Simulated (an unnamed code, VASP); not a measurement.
# Pd in VASP and in the unnamed code

```xyz
1
Lattice="0.0000 1.9228 1.9228 1.9228 0.0000 1.9228 1.9228 1.9228 0.0000" Properties=species:S:1:pos:R:3 pbc="T T T"
Pd    0.0000    0.0000    0.0000
```

Alike in both runs: functional LDA; k mesh 8 × 8 × 8; occupations gaussian, width 0.1 eV; no spin polarisation.

The unnamed code relaxed the structure, and its values are those at the end. VASP's run is a single point on that final structure, the one shown.

|  | VASP | unnamed code |
| --- | --- | --- |
| version | VASP 6.6.1 | unnamed code |
| potentials or method | VASP PAW LDA potentials, release 64 (Pd) | scalar-relativistic, plane waves, PAW |
| plane-wave cutoff (eV) | 500 | 420 |
| valence electrons in the cell | 10 | 18 |

```tsv
	VASP	unnamed code	unnamed code less VASP
gap on the k mesh at the Fermi level (eV)	none	none	-
pressure (GPa)	0.2	-0.1	-0.36
```

LDA's correlation is that of Perdew and Zunger in VASP and of Perdew and Wang (1992) in the unnamed code. A gap of «none» marks a metal or a gap that the smearing closes. VASP's potentials hold 10 valence electrons a cell and the unnamed code's 18, so a difference there can come from the potentials and not from the codes.

How long it took:

- unnamed code: 1.9 s of wall time on 2 threads of an Intel Xeon Platinum 8259CL (Skylake/Cascade Lake), started by `dft run input.yaml --threads 2 --pin off --max-ram 5120MiB --backend cpu --events-out ev --progress --plain --runs-dir out`.

Each time is that of a single run on a host shared with other jobs, which can slow it. The unnamed code's time covers its whole relaxation, of 5 steps. The unnamed code was a development build. These times show the scale of the cost.
